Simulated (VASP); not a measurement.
# YSe (Immm) in VASP: a series of runs

The runs below take YSe through single point, with LDA.

Everything below comes from runs of VASP 6.6.1. Logs are shortened: lines on timing, memory, paths and dates and some standing lists are left out, and cuts for length are marked.

**1. The cell of the first run**

It takes space group Immm (No. 71, orthorhombic). Conventional cell: a = 3.944 Å, b = 4.188 Å, c = 5.750 Å, α = 90.00°, β = 90.00°, γ = 90.00°. Within 4.2 Å of Y (site symmetry mmm) lie 6 Se at 2.88 Å and 12 Y at 3.94 to 4.19 Å. Se (site symmetry mmm) has 6 Y at 2.88 Å and 12 Se at 3.94 to 4.19 Å within 4.2 Å.

**2. Single point, LDA (strain -0.0600 x Voigt [0, 0, 0, 1, 0, 0])**

The input, INCAR:

```
SYSTEM = YSe
ALGO = Fast ; EDIFF = 1E-6
ENCUT = 520 ; GGA = CA
ISIF = 2 ; ISMEAR = 0
LASPH = .TRUE. ; LCHARG = .FALSE.
LREAL = .FALSE. ; LWAVE = .FALSE.
NBANDS = 16 ; NELM = 60
PREC = Accurate ; SIGMA = 0.15
```

The input, KPOINTS:

```
k-points
0
G
  14 14 14
  0 0 0
```

The input, POSCAR:

```
YSe
1.0
    0.0000000000      2.7887500000      2.7887500000
    2.8750000000     -0.0862500000      2.8750000000
    2.8750000000      2.8750000000     -0.0862500000
Y Se
1 1
Direct
    0.0000000000      0.0000000000      0.0000000000
    0.5000000000      0.5000000000      0.5000000000
```

Potentials or basis: VASP PAW LDA potentials, release 64 (Y_sv, Se).

On the command line:

```sh
cat potpaw_LDA.64/Y_sv/POTCAR potpaw_LDA.64/Se/POTCAR > POTCAR
mpirun -np 1 vasp_std > vasp.out
```

OUTCAR:

```text
SYSTEM = YSe
   EDIFF = 1E-6
   ENCUT = 520
   GGA = CA
   ISIF = 2
   ISMEAR = 0
   LASPH = .TRUE.
   LREAL = .FALSE.
   NELM = 60
   PREC = Accurate

 ion  position               nearest neighbor table
   1  0.000  0.000  0.000-   2 2.88   2 2.88   2 2.88   2 2.88   2 2.88   2 2.88
   2  0.500  0.500  0.500-   1 2.88   1 2.88   1 2.88   1 2.88   1 2.88   1 2.88

  LATTYP: Found a body centered orthorhombic cell.
 ALAT       =     3.9438880721
 B/A-ratio  =     1.0618556701
 C/A-ratio  =     1.4579521262

  Lattice vectors:

 A1 = (  -2.8750000000,   0.0862500000,  -2.8750000000)
 A2 = (  -2.8750000000,  -0.0862500000,   2.8750000000)
 A3 = (   2.8750000000,   2.8750000000,  -0.0862500000)

Analysis of symmetry for initial positions (statically):
=====================================================================
 Subroutine PRICEL returns:
 Original cell was already a primitive cell.

 Routine SETGRP: Setting up the symmetry group for a
 body centered orthorhombic supercell.

 Subroutine GETGRP returns: Found  8 space group operations
 (whereof  8 operations were pure point group operations)
 out of a pool of  8 trial point group operations.

The static configuration has the point symmetry D_2h.

Analysis of symmetry for dynamics (positions and initial velocities):
=====================================================================
 Subroutine PRICEL returns:
 Original cell was already a primitive cell.

 Routine SETGRP: Setting up the symmetry group for a
 body centered orthorhombic supercell.

 Subroutine GETGRP returns: Found  8 space group operations
 (whereof  8 operations were pure point group operations)
 out of a pool of  8 trial point group operations.

The dynamic configuration has the point symmetry D_2h.

 Subroutine INISYM returns: Found  8 space group operations
 (whereof  8 operations are pure point group operations),
 and found     1 'primitive' translations

----------------------------------------------------------------------------------------

                                     Primitive cell

  volume of cell :      47.4846

  direct lattice vectors                    reciprocal lattice vectors
     0.000000000  2.788750000  2.788750000    -0.173913043  0.179291797  0.179291797
     2.875000000 -0.086250000  2.875000000     0.173913043 -0.168847615  0.168847615
     2.875000000  2.875000000 -0.086250000     0.173913043  0.168847615 -0.168847615

  length of vectors
     3.943888072  4.066778708  4.066778708     0.307468444  0.295406129  0.295406129

  position of ions in fractional coordinates (direct lattice)
     0.000000000  0.000000000  0.000000000
     0.500000000  0.500000000  0.500000000

  ion indices of the primitive-cell ions
   primitive index   ion index
                 1           1
                 2           2

----------------------------------------------------------------------------------------

 KPOINTS: k-points

Automatic generation of k-mesh.
 Grid dimensions read from file:
 generate k-points for:   14   14   14

 Generating k-lattice:

  Cartesian coordinates                     Fractional coordinates (reciprocal lattice)
    -0.012422360  0.012806557  0.012806557     0.071428571 -0.000000000 -0.000000000
     0.012422360 -0.012060544  0.012060544     0.000000000  0.071428571  0.000000000
     0.012422360  0.012060544 -0.012060544     0.000000000  0.000000000  0.071428571

  Length of vectors
     0.021962032  0.021100438  0.021100438

  Shift w.r.t. Gamma in fractional coordinates (k-lattice)
     0.000000000  0.000000000  0.000000000

 Subroutine IBZKPT returns following result:
 ===========================================

 Found    428 irreducible k-points:

 Following reciprocal coordinates:
            Coordinates               Weight
  0.000000  0.000000  0.000000      1.000000
  0.071429  0.000000 -0.000000      4.000000
  0.142857 -0.000000 -0.000000      4.000000
  0.214286 -0.000000 -0.000000      4.000000
  0.285714  0.000000 -0.000000      4.000000
  0.357143 -0.000000 -0.000000      4.000000
[... 16 lines left out ...]
  0.000000  0.142857  0.000000      4.000000
  0.071429  0.142857  0.000000      8.000000
 [... further k-points ...]
   k-points           NKPTS =    428   k-points in BZ     NKDIM =    428   number of bands    NBANDS=     16
   number of dos      NEDOS =    301   number of ions     NIONS =      2
   total plane-waves  NPLWV =  27000
   dimension x,y,z NGX =    30 NGY =   30 NGZ =   30
   dimension x,y,z NGXF=    60 NGYF=   60 NGZF=   60
   ions per type =               1   1
   NGX,Y,Z   is equivalent  to a cutoff of  12.65, 12.26, 12.26 a.u.
   NGXF,Y,Z  is equivalent  to a cutoff of  25.29, 24.53, 24.53 a.u.
 SYSTEM =  YSe
   PREC   = accura    normal or accurate (medium, high low for compatibility)
   ISTART =      0    job   : 0-new  1-cont  2-samecut
   ICHARG =      2    charge: 1-file 2-atom 10-const
   ISPIN  =      1    spin polarized calculation?
   LNONCOLLINEAR =      F non collinear calculations
   LSORBIT =      F    spin-orbit coupling
   LASPH  =      T    aspherical Exc in radial PAW
   ENCUT  =  520.0 eV  38.22 Ry    6.18 a.u.   7.33  7.56  7.56*2*pi/ulx,y,z
   NELM   =     60;   NELMIN=  2; NELMDL= -5     # of ELM steps
   EDIFF  = 0.1E-05   stopping-criterion for ELM
   LREAL  =      F    real-space projection
   EDIFFG = 0.1E-04   stopping-criterion for IOM
   NSW    =      0    number of steps for IOM
   IBRION =     -1    ionic relax: 0-MD 1-quasi-New 2-CG
   NFREE  =      0    steps in history (QN), initial steepest desc. (CG)
   ISIF   =      2    stress and relaxation
   ISYM   =      2    0-nonsym 1-usesym 2-fastsym
   POTIM  = 0.5000    time-step for ionic-motion
   TEBEG  =    0.0;   TEEND  =   0.0 temperature during run
   PSTRESS=    0.0 pullay stress
   NELECT =      17.0000    total number of electrons
   NUPDOWN=      -1.0000    fix difference up-down
   EMIN   =  10.00;   EMAX   =-10.00  energy-range for DOS
   EFERMI =   0.00;   METHOD = LEGACY
   ISMEAR =     0;   SIGMA  =   0.15  broadening in eV -4-tet -1-fermi 0-gaus
   EFERMI_NEDOS =   21; number of points for ismear=-14 and -15
   IALGO  =     68    algorithm
   IMIX   =      4    mixing-type and parameters
     AMIX     =   0.40;   BMIX     =  1.00
     AMIX_MAG =   1.60;   BMIX_MAG =  1.00
  volume/ion in A,a.u.               =      23.74       160.22
  Fermi-wavevector in a.u.,A,eV,Ry     =   1.162448  2.196709 18.385362  1.351286
  Thomas-Fermi vector in A             =   2.299009
   LORBIT       =      0    0 simple, 1 ext, 2 COOP (PROOUT), +10 PAW based schemes
   GGA     = CA    functional components
   LHFCALC =     F    Hartree Fock is set to
   AEXX    =    0.0000 exact exchange contribution
   IVDW    =     0    specifies the selected vdW correction
   LEPSILON=     F    determine dielectric tensor
   LRPA    =     F    only Hartree local field effects (RPA)
 non-spin polarized calculation
 RMM-DIIS sequential band-by-band and
 Gauss-broadening in eV      SIGMA  =   0.15
  energy-cutoff  :      520.00
  volume of cell :       47.48
 maximum number of plane-waves:      1299
 NGX is ok and might be reduce to    30

 number of electron      16.9999999 magnetization

 Free energy of the ion-electron system (eV)
  ---------------------------------------------------
  ext. energy  EPLUGINS =         0.00000000
  ---------------------------------------------------
  free energy    TOTEN  =       -14.89748611 eV

  energy without entropy =      -14.88585614  energy(sigma->0) =      -14.89167113

 E-fermi :   5.8555     XC(G=0): -10.4190

 val. band max:        5.8547088737   @ k =  -0.0714   0.2857   0.0714
 cond. band min:       5.8583589102   @ k =   0.5000  -0.2143   0.0714
 fundamental gap:      0.0036500364
 Fermi energy:         5.8555042934

 k-point     1 :       0.0000    0.0000    0.0000
  band No.  band energies     occupation
      1     -37.5450      2.00000
      2     -17.6500      2.00000
      3     -17.6340      2.00000
      4     -17.6122      2.00000
      5      -9.2338      2.00000
      6       2.7660      2.00000
[... 8 lines left out ...]
     15      12.1145      0.00000
     16      17.7154      0.00000

 k-point     2 :       0.0714    0.0000   -0.0000
  band No.  band energies     occupation
      1     -37.5441      2.00000
      2     -17.6507      2.00000
      3     -17.6416      2.00000
      4     -17.6216      2.00000
      5      -9.1855      2.00000
      6       2.5945      2.00000
[... 8 lines left out ...]
     15      12.3508      0.00000
     16      17.2240      0.00000

 k-point     3 :       0.1429   -0.0000   -0.0000
  band No.  band energies     occupation
      1     -37.5416      2.00000
      2     -17.6788      2.00000
      3     -17.6528      2.00000
      4     -17.6311      2.00000
      5      -9.0481      2.00000
      6       1.8704      2.00000
[... 8 lines left out ...]
     15      12.9508      0.00000
     16      16.0454      0.00000

 k-point     4 :       0.2143   -0.0000   -0.0000
  band No.  band energies     occupation
      1     -37.5379      2.00000
      2     -17.7385      2.00000
      3     -17.6559      2.00000
      4     -17.6378      2.00000
      5      -8.8432      2.00000
      6       1.0223      2.00000
[... 8 lines left out ...]
     15      13.3892      0.00000
     16      15.2371      0.00000
[... 324 lines left out ...]
 k-point    22 :      -0.0714    0.0714    0.0000
  band No.  band energies     occupation
      1     -37.5429      2.00000
      2     -17.6726      2.00000
      3     -17.6451      2.00000
      4     -17.6214      2.00000
      5      -9.1127      2.00000
      6       2.0221      2.00000
[... 8 lines left out ...]
     15      12.6419      0.00000
     16      16.1606      0.00000

 k-point    23 :       0.0000    0.1429    0.0000
  band No.  band energies     occupation
      1     -37.5423      2.00000
      2     -17.6987      2.00000
      3     -17.6406      2.00000
      4     -17.6159      2.00000
      5      -9.0590      2.00000
      6       1.6858      2.00000
[... 8 lines left out ...]
     15      12.7583      0.00000
     16      15.6212      0.00000

 k-point    24 :       0.0714    0.1429    0.0000
  band No.  band energies     occupation
      1     -37.5424      2.00000
      2     -17.6866      2.00000
      3     -17.6433      2.00000
      4     -17.6217      2.00000
      5      -9.0761      2.00000
      6       1.7020      2.00000
[... 8 lines left out ...]
     15      12.7572      0.00000
     16      15.6217      0.00000

 [... further k-points ...]
[... 5 lines left out ...]
  --------------------------------------------------------------------------------------
  -------------------------------------------------------------------------------------
  Total       -1.3427026     -1.3105730     -1.3105730     -0.0000000      0.2795585     -0.0000000
  in kB      -45.3041412    -44.2200555    -44.2200555     -0.0000000      9.4325848     -0.0000000
  external PRESSURE =     -44.5814174 kB  Pullay stress =       0.0000000 kB

 VOLUME and BASIS-vectors are now :
 -----------------------------------------------------------------------------
  energy-cutoff  :      520.00
  volume of cell :       47.48
      direct lattice vectors                 reciprocal lattice vectors
     0.000000000  2.788750000  2.788750000    -0.173913043  0.179291797  0.179291797
     2.875000000 -0.086250000  2.875000000     0.173913043 -0.168847615  0.168847615
     2.875000000  2.875000000 -0.086250000     0.173913043  0.168847615 -0.168847615

 POSITION                                       TOTAL-FORCE (eV/Angst)
 -----------------------------------------------------------------------------------
      0.00000      0.00000      0.00000         0.000000      0.000000      0.000000
      2.87500      2.78875      2.78875        -0.000000      0.000000     -0.000000
 -----------------------------------------------------------------------------------
    total drift:                               -0.000000      0.000000      0.000000

  FREE ENERGIE OF THE ION-ELECTRON SYSTEM (eV)
  ---------------------------------------------------
  free  energy   TOTEN  =       -14.8974861057 eV

  energy  without entropy=      -14.8858561446  energy(sigma->0) =      -14.89167113
```

It took 4.1 min on 1 thread of Oxide Virtual Turin-like, shared host; peak memory 0.43 GiB.

Results:

| Property | Result |
| --- | --- |
| Free energy | -14.8975 eV |
| Pressure | -4.5 GPa |
| Band gap on the k mesh | zero (an odd number of electrons rules out a gap without spin polarisation) |

Stress tensor (GPa, compression positive):
```
-4.53  0.00  0.00
 0.00 -4.42  0.94
 0.00  0.94 -4.42
```

Caveat: the cell differs from its parent crystal (strain -0.0600 x Voigt [0, 0, 0, 1, 0, 0]); the cell stands under tension; an odd number of electrons without spin polarisation forces a metal; a magnetic or distorted state may lie lower.

**3. Single point, LDA (strain +0.0450 x Voigt [0, 0, 0, 1, 0, 0])**

The input, INCAR:

```
PREC = Accurate
ENCUT = 520
EDIFF = 1E-6
ISMEAR = 0
SIGMA = 0.15
LREAL = F
LASPH = T
NELM = 60
ALGO = Fast
ISIF = 2
LWAVE = F
LCHARG = F
NBANDS = 16
```

The input, KPOINTS:

```
Automatic mesh
0
Gamma
  14 14 14
```

The input, POSCAR:

```
YSe
1.0
    0.0000000000      2.9396875000      2.9396875000
    2.8750000000      0.0646875000      2.8750000000
    2.8750000000      2.8750000000      0.0646875000
Y Se
1 1
Direct
    0.0000000000      0.0000000000      0.0000000000
    0.5000000000      0.5000000000      0.5000000000
```

Potentials or basis: VASP PAW LDA potentials, release 64 (Y_sv, Se).

On the command line:

```sh
cat potpaw_LDA.64/Y_sv/POTCAR potpaw_LDA.64/Se/POTCAR > POTCAR
mpirun -np 1 vasp_std > vasp.out
```

OUTCAR:

```text
PREC = Accurate
   ENCUT = 520
   EDIFF = 1E-6
   ISMEAR = 0
   LREAL = F
   LASPH = T
   NELM = 60
   ISIF = 2

 ion  position               nearest neighbor table
   1  0.000  0.000  0.000-   2 2.88   2 2.88   2 2.88   2 2.88   2 2.88   2 2.88
   2  0.500  0.500  0.500-   1 2.88   1 2.88   1 2.88   1 2.88   1 2.88   1 2.88

  LATTYP: Found a body centered orthorhombic cell.
 ALAT       =     3.9743820520
 B/A-ratio  =     1.0460358056
 C/A-ratio  =     1.4467657927

  Lattice vectors:

 A1 = (  -2.8750000000,   2.8750000000,   0.0646875000)
 A2 = (  -2.8750000000,  -2.8750000000,  -0.0646875000)
 A3 = (   2.8750000000,   0.0646875000,   2.8750000000)

Analysis of symmetry for initial positions (statically):
=====================================================================
 Subroutine PRICEL returns:
 Original cell was already a primitive cell.

 Routine SETGRP: Setting up the symmetry group for a
 body centered orthorhombic supercell.

[... 155 lines left out ...]
   NGX = 15   NGY = 15   NGZ = 15

 number of electron      17.0000001 magnetization

 Free energy of the ion-electron system (eV)
  ---------------------------------------------------
  ext. energy  EPLUGINS =         0.00000000
  ---------------------------------------------------
  free energy    TOTEN  =       -14.90054756 eV

  energy without entropy =      -14.88844910  energy(sigma->0) =      -14.89449833

 E-fermi :   5.8590     XC(G=0): -10.4169

 val. band max:        5.8572675698   @ k =  -0.2143   0.5000   0.0714
 cond. band min:       5.8609052223   @ k =  -0.2143   0.0714   0.0714
 fundamental gap:      0.0036376525
 Fermi energy:         5.8590377498

 k-point     1 :       0.0000    0.0000    0.0000
  band No.  band energies     occupation
      1     -37.5477      2.00000
      2     -17.6485      2.00000
      3     -17.6365      2.00000
      4     -17.6209      2.00000
      5      -9.2367      2.00000
      6       2.7944      2.00000
[... 433 lines left out ...]
      3     -17.6498      2.00000
      4     -17.6413      2.00000
      5      -9.0722      2.00000
      6       1.7452      2.00000
[... 8 lines left out ...]
     15      12.8650      0.00000
     16      16.1179      0.00000

 [... further k-points ...]
[... 5 lines left out ...]
  --------------------------------------------------------------------------------------
  -------------------------------------------------------------------------------------
  Total       -1.3383510     -1.3238302     -1.3238302     -0.0000000     -0.1986866      0.0000000
  in kB      -45.1395243    -44.6497701    -44.6497701     -0.0000000     -6.7012450      0.0000000
  external PRESSURE =     -44.8130215 kB  Pullay stress =       0.0000000 kB

 VOLUME and BASIS-vectors are now :
 -----------------------------------------------------------------------------
  energy-cutoff  :      520.00
  volume of cell :       47.50
      direct lattice vectors                 reciprocal lattice vectors
     0.000000000  2.939687500  2.939687500    -0.173913043  0.170086106  0.170086106
     2.875000000  0.064687500  2.875000000     0.173913043 -0.177916157  0.177916157
     2.875000000  2.875000000  0.064687500     0.173913043  0.177916157 -0.177916157

 POSITION                                       TOTAL-FORCE (eV/Angst)
 -----------------------------------------------------------------------------------
      0.00000      0.00000      0.00000         0.000000     -0.000000      0.000000
      2.87500      2.93969      2.93969        -0.000000      0.000000     -0.000000
 -----------------------------------------------------------------------------------
    total drift:                                0.000000     -0.000000     -0.000000

  FREE ENERGIE OF THE ION-ELECTRON SYSTEM (eV)
  ---------------------------------------------------
  free  energy   TOTEN  =       -14.9005475627 eV

  energy  without entropy=      -14.8884490963  energy(sigma->0) =      -14.89449833
```

Run time: 3.9 min. Hardware: 1 thread of Oxide Virtual Turin-like, shared host; peak memory 0.44 GiB.

Results:

| Item | Value |
| --- | --- |
| Free energy | -14.9005 eV |
| Pressure | -4.5 GPa |
| Band gap on the k mesh | zero (an odd number of electrons rules out a gap without spin polarisation) |

Caveat: the cell differs from its parent crystal (strain +0.0450 x Voigt [0, 0, 0, 1, 0, 0]); the cell stands under tension; an odd number of electrons without spin polarisation forces a metal; a magnetic or distorted state may lie lower.

[end of part 1 of 2]
